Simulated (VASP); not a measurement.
Write the native input for VASP 6.6.1 that does the following.

```yaml
Task: single point
Functional: r2SCAN
Potentials_or_basis: VASP PAW PBE potentials, release 64 (Ir_sv_GW)
Cutoff: 620 eV
k_mesh: 9 × 9 × 9
Occupations: fermi-dirac, width 0.15 eV
Spin: no spin polarisation
Dipole_correction: no
Further_INCAR_settings: ALGO = Normal; EDIFF = 1e-06; NBANDS = 14
```

The system is Ir.

```
Ir
1.0
     0.00000    1.91560    1.91560
     1.91560    0.00000    1.91560
     1.91560    1.91560    0.00000
Ir
1
Direct
  0.00000 0.00000 0.00000
```

These files were run (other wordings do the same):

POSCAR

```
Ir
1.0
    0.0000000000      1.9156000000      1.9156000000
    1.9156000000      0.0000000000      1.9156000000
    1.9156000000      1.9156000000      0.0000000000
Ir
1
Direct
    0.0000000000      0.0000000000      0.0000000000
```

INCAR.step1

```
PREC = Accurate ; ENCUT = 620
ISMEAR = -1 ; SIGMA = 0.15
LREAL = F ; LASPH = T
NELM = 120 ; NBANDS = 14
GGA = PE ; ALGO = Normal
EDIFF = 1E-5 ; LWAVE = T
LCHARG = F ; GGA_COMPAT = F
```

INCAR.step2

```
PREC = Accurate ; ENCUT = 620
EDIFF = 1E-6 ; ISMEAR = -1
SIGMA = 0.15 ; LREAL = F
LASPH = T ; NELM = 120
ALGO = Normal ; ISIF = 2
LWAVE = F ; LCHARG = T
METAGGA = R2SCAN ; LMIXTAU = T
LELF = T ; LVHAR = T
NBANDS = 14 ; ISTART = 1
GGA_COMPAT = F
```

KPOINTS

```
Automatic mesh
0
Gamma
  9 9 9
```

Potentials or basis: VASP PAW PBE potentials, release 64 (Ir_sv_GW).

Launch:

```sh
$ cat potpaw_PBE.64/Ir_sv_GW/POTCAR > POTCAR
$ cp INCAR.step1 INCAR
$ mpirun -np 1 vasp_std > vasp.out
$ cp INCAR.step2 INCAR
$ mpirun -np 1 vasp_std > vasp.out
```

Results of the run:

The pressure is 3.1 GPa and the band gap on the k mesh is zero (an odd number of electrons rules out a gap without spin polarisation).

Caveat: the cell stands under pressure; the PAW data sets were made with another functional, which shifts forces and pressure a little; spin-orbit coupling is left out, which moves the levels of the heavy elements.

Run time: 42 s on 1 thread of Intel(R) Xeon(R) Platinum 8375C CPU @ 2.90GHz (Ice Lake) (shared host), peak memory 0.15 GiB.
